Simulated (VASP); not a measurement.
# BP (F-43m) in VASP: a series of runs, part 2 of 2

VASP 6.6.1. The steps go on from the part before.

## Step 5: Elastic constants, LDA

This run uses another cell than the first one, of 11.32 Å³/atom.

The input, INCAR:

```
ALGO = Normal
EDIFF = 1E-8
ENCUT = 600
IBRION = 6
ISIF = 3
ISMEAR = 0
LASPH = True
LCHARG = False
LREAL = False
LWAVE = False
NELM = 60
NFREE = 2
NSW = 1
POTIM = 0.015
PREC = Accurate
SIGMA = 0.01
```

The input, KPOINTS:

```
k-points
0
Gamma
  8 8 8
```

The input, POSCAR:

```
BP
1.0
    0.0000000000      2.2453815682      2.2453815682
    2.2453815682      0.0000000000      2.2453815682
    2.2453815682      2.2453815682      0.0000000000
B P
1 1
Direct
    0.0000000000      0.0000000000      0.0000000000
    0.7500000000      0.7500000000      0.7500000000
```

Potentials or basis: VASP PAW LDA potentials, release 64 (B, P).

Run with:

```bash
cat potpaw_LDA.64/B/POTCAR potpaw_LDA.64/P/POTCAR > POTCAR
mpirun -np 1 vasp_std > vasp.out
```

OUTCAR:

```text
EDIFF = 1E-8
   ENCUT = 600
   IBRION = 6
   ISIF = 3
   ISMEAR = 0
   LASPH = True
   LREAL = False
   NELM = 60
   NFREE = 2
   NSW = 1
   POTIM = 0.015
   PREC = Accurate

 ion  position               nearest neighbor table
   1  0.000  0.000  0.000-   2 1.94   2 1.94   2 1.94   2 1.94
   2  0.750  0.750  0.750-   1 1.94   1 1.94   1 1.94   1 1.94

  LATTYP: Found a face centered cubic cell.
 ALAT       =     4.4907631364

  Lattice vectors:

 A1 = (   0.0000000000,   2.2453815682,   2.2453815682)
 A2 = (   2.2453815682,   0.0000000000,   2.2453815682)
 A3 = (   2.2453815682,   2.2453815682,   0.0000000000)

Analysis of symmetry for initial positions (statically):
=====================================================================
 Subroutine PRICEL returns:
 Original cell was already a primitive cell.

 Routine SETGRP: Setting up the symmetry group for a
 face centered cubic supercell.

 Subroutine GETGRP returns: Found 24 space group operations
 (whereof 24 operations were pure point group operations)
 out of a pool of 48 trial point group operations.

The static configuration has the point symmetry T_d .

Analysis of symmetry for dynamics (positions and initial velocities):
=====================================================================
 Subroutine PRICEL returns:
 Original cell was already a primitive cell.

 Routine SETGRP: Setting up the symmetry group for a
[... 628 lines left out ...]
  in kB       -1.2001889     -0.9060319     -0.9060319      0.0000000     -8.5321532      0.0000000
  external PRESSURE =      -1.0040842 kB  Pullay stress =       0.0000000 kB
[... 17 lines left out ...]
  FREE ENERGIE OF THE ION-ELECTRON SYSTEM (eV)
  ---------------------------------------------------
  free  energy   TOTEN  =       -14.3968335427 eV

  energy  without entropy=      -14.3968335427  energy(sigma->0) =      -14.39683354

 INTERNAL STRAIN TENSORS FROM STRAINED CELLS
 ============================================

 INTERNAL STRAIN TENSOR FOR ION    1 for displacements in x,y,z  (eV/Angst):
          X           Y           Z          XY          YZ          ZX
  --------------------------------------------------------------------------------
  x    -0.00000    -0.00000     0.00000    -0.00000    -8.04821     0.00000
  y     0.00000     0.00000     0.00000    -0.00000    -0.00000    -8.04820
  z    -0.00000    -0.00000     0.00000    -8.04708    -0.00000    -0.00000

 INTERNAL STRAIN TENSORS FROM DISPLACED ATOMS
 ============================================

 INTERNAL STRAIN TENSOR FOR ION    1 for displacements in x,y,z  (eV/Angst):
          X           Y           Z          XY          YZ          ZX
  --------------------------------------------------------------------------------
  x     0.00000     0.00000     0.00000     0.00000    -8.05049     0.00000
  y     0.00000     0.00000     0.00000     0.00000     0.00000    -8.05049
  z     0.00000     0.00000     0.00000    -8.05049     0.00000     0.00000

 INTERNAL STRAIN TENSOR FOR ION    2 for displacements in x,y,z  (eV/Angst):
          X           Y           Z          XY          YZ          ZX
  --------------------------------------------------------------------------------
  x    -0.00000    -0.00000    -0.00000     0.00000     8.03985     0.00000
  y    -0.00000     0.00000    -0.00000     0.00000     0.00000     8.03985
  z    -0.00000    -0.00000    -0.00000     8.03985     0.00000     0.00000

 Eigenvectors and eigenvalues of the dynamical matrix
 ----------------------------------------------------

   1 f  =   24.558168 THz   154.303520 2PiTHz  819.172306 cm-1   101.564376 meV
             X         Y         Z           dx          dy          dz
      0.000000  0.000000  0.000000    -0.860971    0.000000    0.000000
      3.368072  3.368072  3.368072     0.508654    0.000000    0.000000
[... 21 lines left out ...]
   6 f/i=    0.000006 THz     0.000037 2PiTHz    0.000195 cm-1     0.000024 meV
             X         Y         Z           dx          dy          dz
      0.000000  0.000000  0.000000     0.000000    0.179025    0.476108
      3.368072  3.368072  3.368072     0.000000    0.303026    0.805882

--------------------------------------------------------------------------------------------------------

 ELASTIC MODULI CONTR FROM IONIC RELAXATION (kBar)
 Direction    XX          YY          ZZ          XY          YZ          ZX
 --------------------------------------------------------------------------------
 XX          -0.0000     -0.0000     -0.0000      0.0000      0.0000      0.0000
 YY          -0.0000     -0.0000     -0.0000      0.0000      0.0000     -0.0000
 ZZ          -0.0000     -0.0000     -0.0000      0.0000      0.0000      0.0000
 XY           0.0000      0.0000      0.0000   -231.6047      0.0000      0.0000
 YZ           0.0000      0.0000      0.0000      0.0000   -231.6047      0.0000
 ZX           0.0000     -0.0000      0.0000      0.0000      0.0000   -231.6047
 --------------------------------------------------------------------------------

 TOTAL ELASTIC MODULI (kBar)
 Direction    XX          YY          ZZ          XY          YZ          ZX
 --------------------------------------------------------------------------------
 XX        3578.7350    839.9934    839.9934     -0.0000     -0.0000      0.0000
 YY         839.9934   3578.7350    839.9934      0.0000      0.0000     -0.0000
 ZZ         839.9934    839.9934   3578.7350      0.0000      0.0000     -0.0000
 XY          -0.0000      0.0000      0.0000   1945.8388      0.0000      0.0000
 YZ          -0.0000      0.0000      0.0000      0.0000   1945.8388      0.0000
 ZX           0.0000     -0.0000     -0.0000      0.0000      0.0000   1945.8388
 --------------------------------------------------------------------------------
```

Run time: 2.8 min. Hardware: 1 thread of Intel Xeon 6975P-C (Granite Rapids), shared host; peak memory 0.2 GiB.

What came out:

* Elastic constants C11, C12, C44: 358, 84, 195 GPa
* Voigt bulk modulus: 175 GPa
* Highest phonon frequency at Γ, LO-TO splitting left out: 819 cm⁻¹

Phonon frequencies in cm⁻¹ (negative: imaginary):
```
              q point        frequencies
(0.000, 0.000, 0.000)  0 0 0 819 819 819
```

Elastic tensor in Voigt notation (GPa, in the Cartesian axes of the cell as first typed):
```
358  84  84   0   0   0
 84 358  84   0   0   0
 84  84 358   0   0   0
  0   0   0 195   0   0
  0   0   0   0 195   0
  0   0   0   0   0 195
```

Clamped-ion elastic tensor (GPa):
```
358  84  84   0   0   0
 84 358  84   0   0   0
 84  84 358   0   0   0
  0   0   0 218   0   0
  0   0   0   0 218   0
  0   0   0   0   0 218
```
